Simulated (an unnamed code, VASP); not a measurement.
## Mg3CdSe4 in VASP and in the unnamed code

```
Mg Cd Se
1.0
     3.97923    0.00000    0.00000
     0.00000    3.97923    0.00000
     0.00000    0.00000   11.01865
Mg Cd Se
3 1 4
Direct
  0.50000 0.50000 0.74772
  0.00000 0.00000 0.50000
  0.50000 0.50000 0.25228
  0.00000 0.00000 0.00000
  0.00000 0.00000 0.25527
  0.50000 0.50000 0.00000
  0.00000 0.00000 0.74473
  0.50000 0.50000 0.50000
```

Change from the starting cell: species swapped into the Mg3ZnO4 type (P4/mmm, No. 123).

Alike in both runs: functional PBE; k mesh 3 × 3 × 1; occupations gaussian, width 0.15 eV; no spin polarisation.

The unnamed code relaxed the structure, and its values are those at the end. VASP's run is a single point on that final structure, the one shown.

```csv
,VASP,unnamed code
version,VASP 6.6.1,unnamed code
potentials or method,"VASP PAW PBE potentials, release 64 (Mg, Cd, Se)","scalar-relativistic, plane waves, PAW"
plane-wave cutoff (eV),600,420
valence electrons in the cell,42,114
```

```tsv
	VASP	unnamed code	unnamed code less VASP
gap on the k mesh at the Fermi level (eV)	0.78	0.80	+0.018
least direct gap on the mesh (eV)	0.86	0.88	+0.020
pressure (GPa)	0.1	0.1	0.00
rms of the force components (eV/Å)	0.009	0.005	-0.0036
```

VASP's potentials hold 42 valence electrons a cell and the unnamed code's 114, so a difference there can come from the potentials and not from the codes.

The k mesh is coarse, so the values compare programs but aren't converged.

Time and hardware:

- unnamed code: 7.7 s of wall time on 1 thread of an Intel Xeon Platinum 8559C (Emerald Rapids), started by `dft run input.yaml --threads 1 --pin off --max-ram 2560MiB --backend cpu --events-out ev --progress --plain --runs-dir out`.

Each time is that of a single run on a host shared with other jobs, which can slow it. The unnamed code's time covers its whole relaxation, of 4 steps. The unnamed code was a development build. These times show the scale of the cost.
